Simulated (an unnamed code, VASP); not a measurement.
## Al3GaN4 in VASP and in the unnamed code

```
Al Ga N
1.0
     3.12506    0.00000    0.00000
    -1.56253    2.70638    0.00000
     0.00000    0.00000   10.07340
Al Ga N
3 1 4
Direct
  0.33333 0.66667 0.00187
  0.33333 0.66667 0.49509
  0.66667 0.33333 0.24866
  0.66667 0.33333 0.74942
  0.33333 0.66667 0.19023
  0.33333 0.66667 0.68332
  0.66667 0.33333 0.43692
  0.66667 0.33333 0.94451
```

Alike in both runs: task single point; functional PBE; k mesh 12 × 12 × 4; occupations fermi-dirac, width 0.02 eV; no spin polarisation.

|  | VASP | unnamed code |
| --- | --- | --- |
| version | VASP 6.6.1 | unnamed code |
| potentials or method | VASP PAW PBE potentials, release 64 (Al, Ga_d, N) | plane waves, PAW |
| plane-wave cutoff (eV) | 600 | 420 |
| valence electrons in the cell | 42 | 42 |

VASP gave:

| Item | Value |
| --- | --- |
| gap on the k mesh at the Fermi level (eV) | 3.38 |
| pressure (GPa) | 4.7 |
| traceless stress, the component that is largest in VASP (GPa) | -0.02 |
| rms of the force components (eV/Å) | 0.028 |

Problem. Which values does the unnamed code return?

Solution. gap on the k mesh at the Fermi level (eV): 3.37; pressure (GPa): 5.1; traceless stress, the component that is largest in VASP (GPa): -0.07; rms of the force components (eV/Å): 0.025.

Atom by atom the forces differ by 0.005 eV/Å (rms over components). The functional is the same, so the differences come from potentials, cutoffs and numerics.

Cost of the runs:

|  | VASP | unnamed code |
| --- | --- | --- |
| wall time | not given | 6.9 s |
| run on | 1 core | 4 threads |
| processor | virtual AMD Turin | Arm Neoverse V1 |
| launch command | `mpirun -np 1 vasp_std > vasp.out` | `dft run input.yaml --threads 4 --pin off --max-ram 6451MiB --backend cpu --events-out ev --progress --plain --runs-dir out` |

Each run was timed once on a shared host, so it is rough. A time includes anything else that the run computed. The unnamed code was a development build. These times show the scale of the cost.
